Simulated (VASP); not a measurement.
Crystal: ZnAu.

```
CELL_PARAMETERS angstrom
3.16621 0.00000 0.00000
0.00000 3.16621 0.00000
0.00000 0.00000 3.16621
ATOMIC_POSITIONS crystal
Au 0.00000 0.00000 0.00000
Zn 0.50000 0.50000 0.50000
```

| Quantity | Value |
| --- | --- |
| Program | VASP 6.6.1 |
| Task | relaxation of cell and atoms |
| Functional | r2SCAN |
| Dispersion | D3(BJ) |
| Potentials or basis | VASP PAW PBE potentials, release 64 (Au, Zn) |
| Cutoff | 550 eV |
| k mesh | 6 × 6 × 6 |
| Occupations | fermi-dirac, width 0.1 eV |
| Spin | no spin polarisation |
| Hubbard terms | Au d U = 2.0 eV |

At the start: pressure -4.7 GPa; volume 15.87 Å³/atom.

How do energy, volume and symmetry change on relaxing?

Over 4 steps the energy falls by 9.4 meV/atom and the volume is 15.29 Å³/atom (-3.6 %); space group Pm-3m (No. 221, to 0.1 Å) before and after.

The path:
```tsv
step	energy change (eV)	largest force (eV/Å)	pressure (GPa)	volume (Å³)
1	0.0000	0.0000	-4.74	31.74
2	-0.0056	0.0000	4.88	29.63
3	-0.0188	0.0000	0.18	30.55
4	-0.0187	0.0000	-0.02	30.59
```

Final structure:
```cif
data_structure
_symmetry_space_group_name_H-M 'P 1'
_symmetry_Int_Tables_number 1
_cell_length_a 3.1273
_cell_length_b 3.1273
_cell_length_c 3.1273
_cell_angle_alpha 90.000
_cell_angle_beta 90.000
_cell_angle_gamma 90.000
_cell_volume 30.59
loop_
_atom_site_label
_atom_site_type_symbol
_atom_site_fract_x
_atom_site_fract_y
_atom_site_fract_z
_atom_site_occupancy
Au1 Au 0.00000 0.00000 0.00000 1
Zn1 Zn 0.50000 0.50000 0.50000 1
```

Caveat: the PAW data sets were made with another functional, which shifts forces and pressure a little; U without spin polarisation on a metal has little footing; the U is typed as a test and isn't derived for this compound.

The r2SCAN+D3(BJ)+U cell relaxation behind this (2 atoms in its input) took 3.8 min of wall time on one MPI rank of Intel Xeon 8481C. The command was `mpirun -np 1 vasp_std > vasp.out`. The host was shared, so the time is rough.
